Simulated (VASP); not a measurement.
# Al4Ir (Pm-3m) in VASP: relaxation of cell and atoms with PBE

Aim: the relaxation of cell and atoms of Al4Ir with PBE.

All numbers are computed with VASP 6.6.1; they aren't measurements. Logs are shortened: lines on timing, memory, paths and dates and some standing lists are left out, and cuts for length are marked.

## Step 1: The cell of the first run

It takes space group Pm-3m (No. 221, cubic). Conventional cell: a = 4.678 Å, b = 4.678 Å, c = 4.678 Å, α = 90.00°, β = 90.00°, γ = 90.00°. Within 3.1 Å of Al (site symmetry 4/mmm) lie 2 Al at 2.34 Å. Al (site symmetry m-3m) has 6 Al at 2.34 Å within 3.1 Å. Ir (site symmetry m-3m) has 20 Al at 3.31 to 4.05 Å within 4.3 Å.

The cell was generated, and may not be a known phase.

## Step 2: Relaxation of cell and atoms, PBE

INCAR reads:

```
PREC = Accurate
ENCUT = 500
EDIFF = 1E-7
ISMEAR = 0
SIGMA = 0.1
LREAL = False
LASPH = True
NELM = 120
ALGO = Normal
ISIF = 3
LWAVE = False
LCHARG = False
GGA = PE
IBRION = 2
NSW = 100
EDIFFG = -0.01
GGA_COMPAT = False
NELMIN = 4
```

KPOINTS reads:

```
regular mesh
0
Gamma
  8 8 8
```

POSCAR reads:

```
Al4Ir
1.0
    4.6776331615      0.0000000000      0.0000000000
    0.0000000000      4.6776331615      0.0000000000
    0.0000000000      0.0000000000      4.6776331615
Al Ir
4 1
Direct
    0.0000000000      0.5000000000      0.5000000000
    0.5000000000      0.0000000000      0.5000000000
    0.5000000000      0.5000000000      0.0000000000
    0.5000000000      0.5000000000      0.5000000000
    0.0000000000      0.0000000000      0.0000000000
```

Potentials or basis: VASP PAW PBE potentials, release 64 (Al, Ir).

Run with:

```sh
$ cat potpaw_PBE.64/Al/POTCAR potpaw_PBE.64/Ir/POTCAR > POTCAR
$ mpirun -np 1 vasp_std > vasp.out
```

OUTCAR:

```text
PREC = Accurate
   ENCUT = 500
   EDIFF = 1E-7
   ISMEAR = 0
   LREAL = False
   LASPH = True
   NELM = 120
   ISIF = 3
   GGA = PE
   IBRION = 2
   NSW = 100
   EDIFFG = -0.01
   NELMIN = 4

 ion  position               nearest neighbor table
   1  0.000  0.500  0.500-   4 2.34   4 2.34   2 3.31   5 3.31   3 3.31   5 3.31   2 3.31   5 3.31
                             5 3.31   2 3.31   3 3.31   3 3.31   3 3.31   2 3.31
   2  0.500  0.000  0.500-   4 2.34   4 2.34   1 3.31   5 3.31   3 3.31   5 3.31   1 3.31   3 3.31
                             3 3.31   3 3.31   1 3.31   5 3.31   5 3.31   1 3.31
   3  0.500  0.500  0.000-   4 2.34   4 2.34   1 3.31   5 3.31   1 3.31   2 3.31   2 3.31   2 3.31
                             5 3.31   2 3.31   1 3.31   5 3.31   1 3.31   5 3.31
   4  0.500  0.500  0.500-   1 2.34   2 2.34   3 2.34   3 2.34   2 2.34   1 2.34
   5  0.000  0.000  0.000-   1 3.31   2 3.31   3 3.31   1 3.31   2 3.31   1 3.31   3 3.31   1 3.31
                             2 3.31   3 3.31   2 3.31   3 3.31

  LATTYP: Found a simple cubic cell.
 ALAT       =     4.6776331615

  Lattice vectors:

 A1 = (   4.6776331615,   0.0000000000,   0.0000000000)
 A2 = (   0.0000000000,   4.6776331615,   0.0000000000)
 A3 = (   0.0000000000,   0.0000000000,   4.6776331615)

Analysis of symmetry for initial positions (statically):
=====================================================================
 Subroutine PRICEL returns:
 Original cell was already a primitive cell.

 Routine SETGRP: Setting up the symmetry group for a
 simple cubic supercell.

 Subroutine GETGRP returns: Found 48 space group operations
 (whereof 48 operations were pure point group operations)
 out of a pool of 48 trial point group operations.

The static configuration has the point symmetry O_h .

Analysis of symmetry for dynamics (positions and initial velocities):
=====================================================================
 Subroutine PRICEL returns:
 Original cell was already a primitive cell.

 Routine SETGRP: Setting up the symmetry group for a
 simple cubic supercell.

 Subroutine GETGRP returns: Found 48 space group operations
 (whereof 48 operations were pure point group operations)
 out of a pool of 48 trial point group operations.

The dynamic configuration has the point symmetry O_h .

 Subroutine INISYM returns: Found 48 space group operations
 (whereof 48 operations are pure point group operations),
 and found     1 'primitive' translations

----------------------------------------------------------------------------------------

                                     Primitive cell

  volume of cell :     102.3478

  direct lattice vectors                    reciprocal lattice vectors
     4.677633162  0.000000000  0.000000000     0.213783331  0.000000000  0.000000000
     0.000000000  4.677633162  0.000000000     0.000000000  0.213783331  0.000000000
     0.000000000  0.000000000  4.677633162     0.000000000  0.000000000  0.213783331

  length of vectors
     4.677633162  4.677633162  4.677633162     0.213783331  0.213783331  0.213783331

  position of ions in fractional coordinates (direct lattice)
     0.000000000  0.500000000  0.500000000
     0.500000000  0.000000000  0.500000000
     0.500000000  0.500000000  0.000000000
     0.500000000  0.500000000  0.500000000
     0.000000000  0.000000000  0.000000000

  ion indices of the primitive-cell ions
   primitive index   ion index
                 1           1
                 2           2
                 3           3
                 4           4
                 5           5

----------------------------------------------------------------------------------------

 KPOINTS: regular mesh

Automatic generation of k-mesh.
 Grid dimensions read from file:
 generate k-points for:    8    8    8

 Generating k-lattice:

  Cartesian coordinates                     Fractional coordinates (reciprocal lattice)
     0.026722916  0.000000000  0.000000000     0.125000000  0.000000000  0.000000000
     0.000000000  0.026722916  0.000000000     0.000000000  0.125000000  0.000000000
     0.000000000  0.000000000  0.026722916     0.000000000  0.000000000  0.125000000

  Length of vectors
     0.026722916  0.026722916  0.026722916

  Shift w.r.t. Gamma in fractional coordinates (k-lattice)
     0.000000000  0.000000000  0.000000000

 Subroutine IBZKPT returns following result:
 ===========================================

 Found     35 irreducible k-points:

 Following reciprocal coordinates:
            Coordinates               Weight
  0.000000  0.000000  0.000000      1.000000
  0.125000  0.000000  0.000000      6.000000
  0.250000  0.000000  0.000000      6.000000
[... 38 lines left out ...]
   ENCUT  =  500.0 eV  36.75 Ry    6.06 a.u.   8.53  8.53  8.53*2*pi/ulx,y,z
   NELM   =    120;   NELMIN=  4; NELMDL= -5     # of ELM steps
   EDIFF  = 0.1E-06   stopping-criterion for ELM
   LREAL  =      F    real-space projection
   EDIFFG = -.1E-01   stopping-criterion for IOM
   NSW    =    100    number of steps for IOM
   IBRION =      2    ionic relax: 0-MD 1-quasi-New 2-CG
   NFREE  =      1    steps in history (QN), initial steepest desc. (CG)
   ISIF   =      3    stress and relaxation
   ISYM   =      2    0-nonsym 1-usesym 2-fastsym
   POTIM  = 0.5000    time-step for ionic-motion
   TEBEG  =    0.0;   TEEND  =   0.0 temperature during run
   PSTRESS=    0.0 pullay stress
   NELECT =      21.0000    total number of electrons
   NUPDOWN=      -1.0000    fix difference up-down
   EMIN   =  10.00;   EMAX   =-10.00  energy-range for DOS
   EFERMI =   0.00;   METHOD = LEGACY
   ISMEAR =     0;   SIGMA  =   0.10  broadening in eV -4-tet -1-fermi 0-gaus
   EFERMI_NEDOS =   21; number of points for ismear=-14 and -15
   IALGO  =     38    algorithm
   IMIX   =      4    mixing-type and parameters
     AMIX     =   0.40;   BMIX     =  1.00
     AMIX_MAG =   1.60;   BMIX_MAG =  1.00
  volume/ion in A,a.u.               =      20.47       138.14
  Fermi-wavevector in a.u.,A,eV,Ry     =   0.965580  1.824682 12.685330  0.932345
  Thomas-Fermi vector in A             =   2.095309
   LORBIT       =      0    0 simple, 1 ext, 2 COOP (PROOUT), +10 PAW based schemes
   GGA     = PE    functional components
   LHFCALC =     F    Hartree Fock is set to
   AEXX    =    0.0000 exact exchange contribution
   IVDW    =     0    specifies the selected vdW correction
   LEPSILON=     F    determine dielectric tensor
   LRPA    =     F    only Hartree local field effects (RPA)
 conjugate gradient relaxation of ions
 non-spin polarized calculation
 Gauss-broadening in eV      SIGMA  =   0.10
  energy-cutoff  :      500.00
  volume of cell :      102.35
 maximum number of plane-waves:      2624
 NGX is ok and might be reduce to    36

--------------------------------------- Ionic step        1  -------------------------------------------

 number of electron      20.9999998 magnetization

 Free energy of the ion-electron system (eV)
  ---------------------------------------------------
  ext. energy  EPLUGINS =         0.00000000
  ---------------------------------------------------
  free energy    TOTEN  =       -18.19796382 eV

  energy without entropy =      -18.18467769  energy(sigma->0) =      -18.19132075

------------------------ aborting loop because EDIFF is reached ----------------------------------------

  FORCE on cell =-STRESS in cart. coord.  units (eV):
  Direction    XX          YY          ZZ          XY          YZ          ZX
  --------------------------------------------------------------------------------------
  -------------------------------------------------------------------------------------
  Total        0.1820505      0.1820505      0.1820505     -0.0000000      0.0000000     -0.0000000
  in kB        2.8498636      2.8498636      2.8498636     -0.0000000      0.0000000     -0.0000000
  external PRESSURE =       2.8498636 kB  Pullay stress =       0.0000000 kB

 VOLUME and BASIS-vectors are now :
 -----------------------------------------------------------------------------
  energy-cutoff  :      500.00
  volume of cell :      102.35
      direct lattice vectors                 reciprocal lattice vectors
     4.677633162  0.000000000  0.000000000     0.213783331  0.000000000  0.000000000
     0.000000000  4.677633162  0.000000000     0.000000000  0.213783331  0.000000000
     0.000000000  0.000000000  4.677633162     0.000000000  0.000000000  0.213783331

 POSITION                                       TOTAL-FORCE (eV/Angst)
 -----------------------------------------------------------------------------------
      0.00000      2.33882      2.33882         0.000000      0.000000      0.000000
      2.33882      0.00000      2.33882         0.000000      0.000000      0.000000
      2.33882      2.33882      0.00000         0.000000      0.000000      0.000000
      2.33882      2.33882      2.33882         0.000000      0.000000      0.000000
      0.00000      0.00000      0.00000         0.000000      0.000000      0.000000
 -----------------------------------------------------------------------------------
    total drift:                                0.000000      0.000000      0.000000

  FREE ENERGIE OF THE ION-ELECTRON SYSTEM (eV)
  ---------------------------------------------------
  free  energy   TOTEN  =       -18.1979638201 eV

  energy  without entropy=      -18.1846776891  energy(sigma->0) =      -18.19132075

--------------------------------------- Ionic step        2  -------------------------------------------

 number of electron      20.9999998 magnetization

 Free energy of the ion-electron system (eV)
  ---------------------------------------------------
  ext. energy  EPLUGINS =         0.00000000
  ---------------------------------------------------
  free energy    TOTEN  =       -18.19840327 eV

  energy without entropy =      -18.18511300  energy(sigma->0) =      -18.19175813

 E-fermi :   5.2541     XC(G=0):  -9.7506

 val. band max:        5.2204113960   @ k =   0.5000   0.0000   0.0000
 cond. band min:       5.2541630565   @ k =   0.1250   0.0000   0.0000
 fundamental gap:      0.0337516605
 Fermi energy:         5.2540721677

 k-point     1 :       0.0000    0.0000    0.0000
  band No.  band energies     occupation
      1      -4.4373      2.00000
      2       2.0882      2.00000
      3       2.0882      2.00000
      4       2.0882      2.00000
      5       2.2203      2.00000
      6       2.2203      2.00000
      7       3.2230      2.00000
      8       4.2642      2.00000
      9       4.2642      2.00000
     10       4.2642      2.00000
     11       5.4437      0.00733
     12       5.4437      0.00733
     13       9.0007      0.00000
     14       9.0007      0.00000
[... 377 lines left out ...]
      1      -2.8380      2.00000
      2      -0.7765      2.00000
      3      -0.2349      2.00000
      4       1.8370      2.00000
      5       2.0922      2.00000
      6       3.5699      2.00000
      7       3.6698      2.00000
      8       4.4339      2.00000
      9       4.5933      2.00000
     10       4.6172      2.00000
     11       5.8227      0.00000
     12       6.1058      0.00000
     13       6.7313      0.00000
     14       8.0306      0.00000

 [... further k-points ...]

------------------------ aborting loop because EDIFF is reached ----------------------------------------

  FORCE on cell =-STRESS in cart. coord.  units (eV):
  Direction    XX          YY          ZZ          XY          YZ          ZX
  --------------------------------------------------------------------------------------
  -------------------------------------------------------------------------------------
  Total       -0.0104428     -0.0104428     -0.0104428      0.0000000     -0.0000000      0.0000000
  in kB       -0.1626154     -0.1626154     -0.1626154      0.0000000     -0.0000000      0.0000000
  external PRESSURE =      -0.1626154 kB  Pullay stress =       0.0000000 kB

 VOLUME and BASIS-vectors are now :
 -----------------------------------------------------------------------------
  energy-cutoff  :      500.00
  volume of cell :      102.89
      direct lattice vectors                 reciprocal lattice vectors
     4.685849519  0.000000000 -0.000000000     0.213408475  0.000000000 -0.000000000
    -0.000000000  4.685849519  0.000000000    -0.000000000  0.213408475 -0.000000000
     0.000000000  0.000000000  4.685849519     0.000000000  0.000000000  0.213408475

 POSITION                                       TOTAL-FORCE (eV/Angst)
 -----------------------------------------------------------------------------------
      0.00000      2.34292      2.34292         0.000000     -0.000000      0.000000
      2.34292      0.00000      2.34292        -0.000000     -0.000000      0.000000
      2.34292      2.34292     -0.00000        -0.000000     -0.000000      0.000000
      2.34292      2.34292      2.34292        -0.000000     -0.000000      0.000000
      0.00000      0.00000      0.00000         0.000000      0.000000      0.000000
 -----------------------------------------------------------------------------------
    total drift:                                0.000000      0.000000      0.000000

  FREE ENERGIE OF THE ION-ELECTRON SYSTEM (eV)
  ---------------------------------------------------
  free  energy   TOTEN  =       -18.1984032659 eV

  energy  without entropy=      -18.1851129984  energy(sigma->0) =      -18.19175813

 reached required accuracy - stopping structural energy minimisation
```

It took 80 s on 1 thread of Intel Xeon 8481C, shared host; peak memory 0.24 GiB.

What came out:

```
Free energy                           : -18.1984 eV
Relaxed volume                        : 20.58 Å³/atom
Relaxed cell                          : a = 4.686 Å, b = 4.686 Å, c = 4.686 Å, α = 90.00°, β = 90.00°, γ = 90.00°
Space group after relaxing (to 0.1 Å) : Pm-3m (No. 221)
Energy gained by relaxing             : 0.1 meV/atom
Ionic steps                           : 2
Pressure after relaxing               : 0.0 GPa
Band gap on the k mesh                : zero (an odd number of electrons rules out a gap without spin polarisation)
```

The path:
```csv
step,energy change (eV),largest force (eV/Å),pressure (GPa),volume (Å³)
1,0.0000,0.0000,0.28,102.35
2,-0.0004,0.0000,-0.02,102.89
```

Final structure:
```yaml
crystal:
  lattice:
    - [4.68585, 0.00000, 0.00000]
    - [0.00000, 4.68585, 0.00000]
    - [0.00000, 0.00000, 4.68585]
  atoms:
    - { symbol: Al, position: [0.00000, 0.50000, 0.50000] }
    - { symbol: Al, position: [0.50000, 0.00000, 0.50000] }
    - { symbol: Al, position: [0.50000, 0.50000, 0.00000] }
    - { symbol: Al, position: [0.50000, 0.50000, 0.50000] }
    - { symbol: Ir, position: [0.00000, 0.00000, 0.00000] }
```

Caveat: spin-orbit coupling is left out, which moves the levels of the heavy elements.

The gap in the log of VASP goes by the Fermi energy; the results here count the filled bands.